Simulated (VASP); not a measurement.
# Zr7B in VASP: notebook

Zr7B is run at these levels: PBE; tasks: single point.

Everything below comes from runs of VASP 6.6.1. Logs are shortened: lines on timing, memory, paths and dates and some standing lists are left out, and cuts for length are marked.

### Step 1. The cell of the first run

The structure is trigonal, space group P-3m1 (No. 164). The conventional cell has a = 3.336 Å, b = 3.336 Å, c = 18.544 Å, α = 90.00°, β = 90.00°, γ = 120.00°. Zr (site symmetry 3m) has 3 B at 2.36 Å within 3.1 Å. Within 4.2 Å of Zr (site symmetry 3m) lie 12 Zr at 3.17 to 3.40 Å. Within 4.2 Å of Zr (site symmetry 3m) lie 12 Zr at 3.17 to 3.34 Å. Within 4.2 Å of Zr (site symmetry -3m) lie 12 Zr at 3.23 to 3.34 Å. B (site symmetry -3m) has 6 Zr at 2.36 Å within 3.1 Å.

### Step 2. Single point, PBE (22.33 Å³/atom)

Input file INCAR:

```
PREC = Accurate ; ENCUT = 500
EDIFF = 1E-6 ; ISMEAR = 0
SIGMA = 0.1 ; LREAL = F
LASPH = T ; NELM = 120
ALGO = Normal ; ISIF = 2
LWAVE = F ; LCHARG = F
GGA = PE ; NBANDS = 54
GGA_COMPAT = F
```

Input file KPOINTS:

```
Automatic mesh
0
Gamma
  12 12 2
```

Input file POSCAR:

```
Zr7B
1.0
    3.3355275302      0.0000000000      0.0000000000
   -1.6677637651      2.8886515762      0.0000000000
    0.0000000000      0.0000000000     18.5435861419
Zr B
7 1
Direct
    0.6666666667      0.3333333333      0.9268647192
    0.3333333333      0.6666666667      0.0731352808
    0.6666666667      0.3333333333      0.2243823269
    0.3333333333      0.6666666667      0.3602849425
    0.3333333333      0.6666666667      0.7756176731
    0.6666666667      0.3333333333      0.6397150575
    0.0000000000      0.0000000000      0.5000000000
    0.0000000000      0.0000000000      0.0000000000
```

Potentials or basis: VASP PAW PBE potentials, release 64 (Zr_sv, B).

The run is started by

```bash
$ cat potpaw_PBE.64/Zr_sv/POTCAR potpaw_PBE.64/B/POTCAR > POTCAR
$ mpirun -np 1 vasp_std > vasp.out
```

OUTCAR:

```text
PREC = Accurate
   ENCUT = 500
   EDIFF = 1E-6
   ISMEAR = 0
   LREAL = F
   LASPH = T
   NELM = 120
   ISIF = 2
   GGA = PE

 ion  position               nearest neighbor table
   1  0.667  0.333  0.927-   8 2.36   8 2.36   8 2.36   2 3.33   2 3.33   2 3.33   5 3.40   5 3.40
                             5 3.40
   2  0.333  0.667  0.073-   8 2.36   8 2.36   8 2.36   1 3.33   1 3.33   1 3.33   3 3.40   3 3.40
                             3 3.40
   3  0.667  0.333  0.224-   4 3.17   4 3.17   4 3.17   2 3.40   2 3.40   2 3.40
   4  0.333  0.667  0.360-   3 3.17   3 3.17   3 3.17   7 3.23   7 3.23   7 3.23
   5  0.333  0.667  0.776-   6 3.17   6 3.17   6 3.17   1 3.40   1 3.40   1 3.40
   6  0.667  0.333  0.640-   5 3.17   5 3.17   5 3.17   7 3.23   7 3.23   7 3.23
   7  0.000  0.000  0.500-   4 3.23   6 3.23   6 3.23   4 3.23   6 3.23   4 3.23
   8  0.000  0.000  0.000-   1 2.36   2 2.36   1 2.36   2 2.36   1 2.36   2 2.36

  LATTYP: Found a hexagonal cell.
 ALAT       =     3.3355275302
 C/A-ratio  =     5.5594163064

  Lattice vectors:

 A1 = (   3.3355275302,   0.0000000000,   0.0000000000)
 A2 = (  -1.6677637651,   2.8886515762,   0.0000000000)
 A3 = (   0.0000000000,   0.0000000000,  18.5435861419)

Analysis of symmetry for initial positions (statically):
=====================================================================
 Subroutine PRICEL returns:
 Original cell was already a primitive cell.

 Routine SETGRP: Setting up the symmetry group for a
 hexagonal supercell.

 Subroutine GETGRP returns: Found 12 space group operations
 (whereof 12 operations were pure point group operations)
 out of a pool of 24 trial point group operations.

The static configuration has the point symmetry D_3d.

Analysis of symmetry for dynamics (positions and initial velocities):
=====================================================================
 Subroutine PRICEL returns:
 Original cell was already a primitive cell.

 Routine SETGRP: Setting up the symmetry group for a
 hexagonal supercell.

 Subroutine GETGRP returns: Found 12 space group operations
 (whereof 12 operations were pure point group operations)
 out of a pool of 24 trial point group operations.

The dynamic configuration has the point symmetry D_3d.

 Subroutine INISYM returns: Found 12 space group operations
 (whereof 12 operations are pure point group operations),
 and found     1 'primitive' translations

----------------------------------------------------------------------------------------

                                     Primitive cell

  volume of cell :     178.6707

  direct lattice vectors                    reciprocal lattice vectors
     3.335527530  0.000000000  0.000000000     0.299802652  0.173091142  0.000000000
    -1.667763765  2.888651576  0.000000000     0.000000000  0.346182284  0.000000000
     0.000000000  0.000000000 18.543586142     0.000000000  0.000000000  0.053927002

  length of vectors
     3.335527530  3.335527530 18.543586142     0.346182284  0.346182284  0.053927002

  position of ions in fractional coordinates (direct lattice)
     0.666666667  0.333333333  0.926864719
     0.333333333  0.666666667  0.073135281
     0.666666667  0.333333333  0.224382327
     0.333333333  0.666666667  0.360284943
     0.333333333  0.666666667  0.775617673
     0.666666667  0.333333333  0.639715057
     0.000000000  0.000000000  0.500000000
     0.000000000  0.000000000  0.000000000

  ion indices of the primitive-cell ions
   primitive index   ion index
                 1           1
                 2           2
                 3           3
                 4           4
                 5           5
                 6           6
                 7           7
                 8           8

----------------------------------------------------------------------------------------

 KPOINTS: Automatic mesh

Automatic generation of k-mesh.
 Grid dimensions read from file:
 generate k-points for:   12   12    2

 Generating k-lattice:

  Cartesian coordinates                     Fractional coordinates (reciprocal lattice)
     0.024983554  0.014424262  0.000000000     0.083333333  0.000000000  0.000000000
     0.000000000  0.028848524  0.000000000     0.000000000  0.083333333  0.000000000
     0.000000000  0.000000000  0.026963501     0.000000000  0.000000000  0.500000000

  Length of vectors
     0.028848524  0.028848524  0.026963501

  Shift w.r.t. Gamma in fractional coordinates (k-lattice)
     0.000000000  0.000000000  0.000000000

 Subroutine IBZKPT returns following result:
 ===========================================

 Found     38 irreducible k-points:

 Following reciprocal coordinates:
            Coordinates               Weight
  0.000000  0.000000  0.000000      1.000000
  0.083333 -0.000000  0.000000      6.000000
  0.166667  0.000000  0.000000      6.000000
  0.250000  0.000000  0.000000      6.000000
  0.333333  0.000000  0.000000      6.000000
  0.416667  0.000000  0.000000      6.000000
[... 16 lines left out ...]
  0.250000  0.000000  0.500000      6.000000
  0.333333  0.000000  0.500000      6.000000
 [... further k-points ...]
   k-points           NKPTS =     38   k-points in BZ     NKDIM =     38   number of bands    NBANDS=     54
   number of dos      NEDOS =    301   number of ions     NIONS =      8
   total plane-waves  NPLWV =  80640
   dimension x,y,z NGX =    24 NGY =   24 NGZ =  140
   dimension x,y,z NGXF=    48 NGYF=   48 NGZF=  280
   ions per type =               7   1
   NGX,Y,Z   is equivalent  to a cutoff of  11.96, 11.96, 12.55 a.u.
   NGXF,Y,Z  is equivalent  to a cutoff of  23.92, 23.92, 25.10 a.u.
 SYSTEM =  unknown system
   PREC   = accura    normal or accurate (medium, high low for compatibility)
   ISTART =      0    job   : 0-new  1-cont  2-samecut
   ICHARG =      2    charge: 1-file 2-atom 10-const
   ISPIN  =      1    spin polarized calculation?
   LNONCOLLINEAR =      F non collinear calculations
   LSORBIT =      F    spin-orbit coupling
   LASPH  =      T    aspherical Exc in radial PAW
   ENCUT  =  500.0 eV  36.75 Ry    6.06 a.u.   6.08  6.08 33.81*2*pi/ulx,y,z
   NELM   =    120;   NELMIN=  2; NELMDL= -5     # of ELM steps
   EDIFF  = 0.1E-05   stopping-criterion for ELM
   LREAL  =      F    real-space projection
   EDIFFG = 0.1E-04   stopping-criterion for IOM
   NSW    =      0    number of steps for IOM
   IBRION =     -1    ionic relax: 0-MD 1-quasi-New 2-CG
   NFREE  =      0    steps in history (QN), initial steepest desc. (CG)
   ISIF   =      2    stress and relaxation
   ISYM   =      2    0-nonsym 1-usesym 2-fastsym
   POTIM  = 0.5000    time-step for ionic-motion
   TEBEG  =    0.0;   TEEND  =   0.0 temperature during run
   PSTRESS=    0.0 pullay stress
   NELECT =      87.0000    total number of electrons
   NUPDOWN=      -1.0000    fix difference up-down
   EMIN   =  10.00;   EMAX   =-10.00  energy-range for DOS
   EFERMI =   0.00;   METHOD = LEGACY
   ISMEAR =     0;   SIGMA  =   0.10  broadening in eV -4-tet -1-fermi 0-gaus
   EFERMI_NEDOS =   21; number of points for ismear=-14 and -15
   IALGO  =     38    algorithm
   IMIX   =      4    mixing-type and parameters
     AMIX     =   0.40;   BMIX     =  1.00
     AMIX_MAG =   1.60;   BMIX_MAG =  1.00
  volume/ion in A,a.u.               =      22.33       150.72
  Fermi-wavevector in a.u.,A,eV,Ry     =   1.287943  2.433860 22.569320  1.658798
  Thomas-Fermi vector in A             =   2.419927
   LORBIT       =      0    0 simple, 1 ext, 2 COOP (PROOUT), +10 PAW based schemes
   GGA     = PE    functional components
   LHFCALC =     F    Hartree Fock is set to
   AEXX    =    0.0000 exact exchange contribution
   IVDW    =     0    specifies the selected vdW correction
   LEPSILON=     F    determine dielectric tensor
   LRPA    =     F    only Hartree local field effects (RPA)
 non-spin polarized calculation
 Gauss-broadening in eV      SIGMA  =   0.10
  energy-cutoff  :      500.00
  volume of cell :      178.67
 maximum number of plane-waves:      4602
   NGX = 13   NGY = 13   NGZ = 67

 number of electron      86.9999999 magnetization

 Free energy of the ion-electron system (eV)
  ---------------------------------------------------
  ext. energy  EPLUGINS =         0.00000000
  ---------------------------------------------------
  free energy    TOTEN  =       -66.79085380 eV

  energy without entropy =      -66.75202676  energy(sigma->0) =      -66.77144028

 E-fermi :   8.0471     XC(G=0): -10.8715

 val. band max:        8.0418772585   @ k =   0.2500   0.2500   0.0000
 cond. band min:       8.0488560706   @ k =   0.2500   0.2500   0.5000
 fundamental gap:      0.0069788122
 Fermi energy:         8.0471461578

 k-point     1 :       0.0000    0.0000    0.0000
  band No.  band energies     occupation
      1     -40.8038      2.00000
      2     -40.7899      2.00000
      3     -40.7491      2.00000
      4     -40.7096      2.00000
      5     -40.6827      2.00000
      6     -39.9910      2.00000
[... 46 lines left out ...]
     53       9.2201      0.00000
     54       9.3897      0.00000

 k-point     2 :       0.0833   -0.0000    0.0000
  band No.  band energies     occupation
      1     -40.7983      2.00000
      2     -40.7850      2.00000
      3     -40.7453      2.00000
      4     -40.7070      2.00000
      5     -40.6807      2.00000
      6     -39.9863      2.00000
[... 46 lines left out ...]
     53       9.3713      0.00000
     54       9.5418      0.00000

 k-point     3 :       0.1667    0.0000    0.0000
  band No.  band energies     occupation
      1     -40.7830      2.00000
      2     -40.7714      2.00000
      3     -40.7349      2.00000
      4     -40.7000      2.00000
      5     -40.6755      2.00000
      6     -39.9733      2.00000
[... 46 lines left out ...]
     53       9.5265      0.00000
     54       9.8021      0.00000
[... 1084 lines left out ...]
 k-point    23 :       0.2500    0.0000    0.5000
  band No.  band energies     occupation
      1     -40.7612      2.00000
      2     -40.7522      2.00000
      3     -40.7206      2.00000
      4     -40.6910      2.00000
      5     -40.6694      2.00000
      6     -39.9551      2.00000
[... 46 lines left out ...]
     53       9.8197      0.00000
     54      10.2561      0.00000

 k-point    24 :       0.3333    0.0000    0.5000
  band No.  band energies     occupation
      1     -40.7376      2.00000
      2     -40.7318      2.00000
      3     -40.7061      2.00000
      4     -40.6831      2.00000
      5     -40.6651      2.00000
      6     -39.9360      2.00000
[... 46 lines left out ...]
     53      10.1108      0.00000
     54      10.5851      0.00000

 [... further k-points ...]
[... 5 lines left out ...]
  --------------------------------------------------------------------------------------
  -------------------------------------------------------------------------------------
  Total       -2.7718264     -2.7718264     -2.7792877     -0.0000000      0.0000000      0.0000000
  in kB      -24.8555398    -24.8555398    -24.9224466     -0.0000000      0.0000000      0.0000000
  external PRESSURE =     -24.8778421 kB  Pullay stress =       0.0000000 kB

 VOLUME and BASIS-vectors are now :
 -----------------------------------------------------------------------------
  energy-cutoff  :      500.00
  volume of cell :      178.67
      direct lattice vectors                 reciprocal lattice vectors
     3.335527530  0.000000000  0.000000000     0.299802652  0.173091142  0.000000000
    -1.667763765  2.888651576  0.000000000     0.000000000  0.346182284  0.000000000
     0.000000000  0.000000000 18.543586142     0.000000000  0.000000000  0.053927002

 POSITION                                       TOTAL-FORCE (eV/Angst)
 -----------------------------------------------------------------------------------
      1.66776      0.96288     17.18740         0.000000     -0.000000     -0.009842
     -0.00000      1.92577      1.35619        -0.000000      0.000000      0.009842
      1.66776      0.96288      4.16085        -0.000000      0.000000      0.000411
     -0.00000      1.92577      6.68097         0.000000      0.000000      0.000309
     -0.00000      1.92577     14.38273         0.000000     -0.000000     -0.000411
      1.66776      0.96288     11.86261         0.000000      0.000000     -0.000309
      0.00000      0.00000      9.27179        -0.000000      0.000000      0.000000
      0.00000      0.00000      0.00000        -0.000000      0.000000      0.000000
 -----------------------------------------------------------------------------------
    total drift:                                0.000000     -0.000000      0.000000

  FREE ENERGIE OF THE ION-ELECTRON SYSTEM (eV)
  ---------------------------------------------------
  free  energy   TOTEN  =       -66.7908538034 eV

  energy  without entropy=      -66.7520267642  energy(sigma->0) =      -66.77144028
```

Run time: 8.3 min. Hardware: 1 thread of Oxide Virtual Turin-like, shared host; peak memory 0.37 GiB.

What came out:

```
Free energy            : -66.7909 eV
Pressure               : -2.5 GPa
Largest force          : 0.010 eV/Å
Band gap on the k mesh : zero (an odd number of electrons rules out a gap without spin polarisation)
```

Forces in eV/Å, atoms in the order of the input:
```
Zr   0.000  0.000 -0.010
Zr   0.000  0.000  0.010
Zr   0.000  0.000  0.000
Zr   0.000  0.000  0.000
Zr   0.000  0.000  0.000
Zr   0.000  0.000  0.000
Zr   0.000  0.000  0.000
B    0.000  0.000  0.000
```

Levels at points of the mesh, in eV from the Fermi level:
```
           k point  band 41  band 42  band 43  band 44  band 45  band 46  band 47  band 48
(0.00, 0.00, 0.00)     0.70     0.71     0.71     0.78     0.80     0.80     0.93     0.93
(0.50, 0.00, 0.00)    -0.55    -0.32    -0.24     0.24     0.55     0.63     0.74     1.21
(0.00, 0.00, 0.50)     0.53     0.71     0.71     0.82     0.82     0.90     0.90     0.98
(0.50, 0.00, 0.50)    -0.58    -0.55    -0.07     0.22     0.67     0.69     0.80     1.02
```

### Step 3. Single point, PBE

This run uses another cell than the first one, of 21.70 Å³/atom.

Input file INCAR:

```
PREC = Accurate ; ENCUT = 500
EDIFF = 1E-6 ; ISMEAR = 0
SIGMA = 0.2 ; LREAL = False
LASPH = True ; NELM = 120
ALGO = Normal ; ISIF = 2
LWAVE = False ; LCHARG = False
GGA = PE ; NBANDS = 54
GGA_COMPAT = False
```

Input file KPOINTS:

```
Automatic mesh
0
Gamma
  6 6 2
```

Input file POSCAR:

```
Zr7B
1.0
    3.3045588149      0.0016754814     -0.0001147094
   -1.6508085857      2.8655400968      0.0003012334
   -0.0007368898      0.0015985483     18.3264606261
Zr B
7 1
Direct
    0.6665269450      0.3334056766      0.9258385397
    0.3331847933      0.6657923087      0.0741657791
    0.6676735421      0.3317561797      0.2234804329
    0.3343294612      0.6666999836      0.3603012614
    0.3325324337      0.6681290993      0.7765169558
    0.6661333132      0.3344992142      0.6396904672
    0.9998450894      1.0002428290      0.5000130512
   -0.0002255779     -0.0005252912     -0.0000064871
```

Potentials or basis: VASP PAW PBE potentials, release 64 (Zr_sv, B).

The run is started by

```bash
$ cat potpaw_PBE.64/Zr_sv/POTCAR potpaw_PBE.64/B/POTCAR > POTCAR
$ mpirun -np 1 vasp_std > vasp.out
```

Wall time 12 min (1 thread of Oxide Virtual Turin-like, shared host); peak memory 0.38 GiB.

The run converged. Its results:

```
Free energy            : -66.8925 eV
Pressure               : 0.0 GPa
Largest force          : 0.007 eV/Å
Band gap on the k mesh : zero (an odd number of electrons rules out a gap without spin polarisation)
```

Forces on the atoms (eV/Å):
```
Zr   0.000 -0.007 -0.001
Zr  -0.001  0.004 -0.001
Zr  -0.002  0.000 -0.001
Zr  -0.001 -0.001  0.003
Zr   0.001  0.001  0.001
Zr   0.001 -0.001 -0.002
Zr   0.001  0.000 -0.001
B    0.001  0.003  0.002
```

Stress tensor (GPa, compression positive):
```
 0.07 -0.03  0.00
-0.03 -0.04  0.00
 0.00  0.00  0.07
```

Levels at points of the mesh, in eV from the Fermi level:
| k point | band 42 | band 43 | band 44 | band 45 | band 46 | band 47 |
| --- | --- | --- | --- | --- | --- | --- |
| (0.00, 0.00, 0.00) | 0.72 | 0.74 | 0.78 | 0.80 | 0.82 | 0.92 |
| (0.50, 0.00, 0.00) | -0.32 | -0.23 | 0.29 | 0.58 | 0.63 | 0.77 |
| (0.00, 0.50, 0.00) | -0.33 | -0.23 | 0.29 | 0.58 | 0.64 | 0.77 |
| (0.50, 0.50, 0.00) | -0.32 | -0.23 | 0.30 | 0.59 | 0.62 | 0.78 |
| (0.00, 0.00, 0.50) | 0.70 | 0.73 | 0.82 | 0.84 | 0.89 | 0.92 |
| (0.50, 0.00, 0.50) | -0.55 | -0.05 | 0.26 | 0.68 | 0.72 | 0.84 |
| (0.00, 0.50, 0.50) | -0.54 | -0.06 | 0.26 | 0.69 | 0.72 | 0.83 |
| (0.50, 0.50, 0.50) | -0.56 | -0.05 | 0.27 | 0.66 | 0.73 | 0.85 |

Caveat: the k points lie up to 0.37 Å⁻¹ apart, too coarse for converged energies and pressures of a metal.

The gap in the log of VASP goes by the Fermi energy; the results here count the filled bands.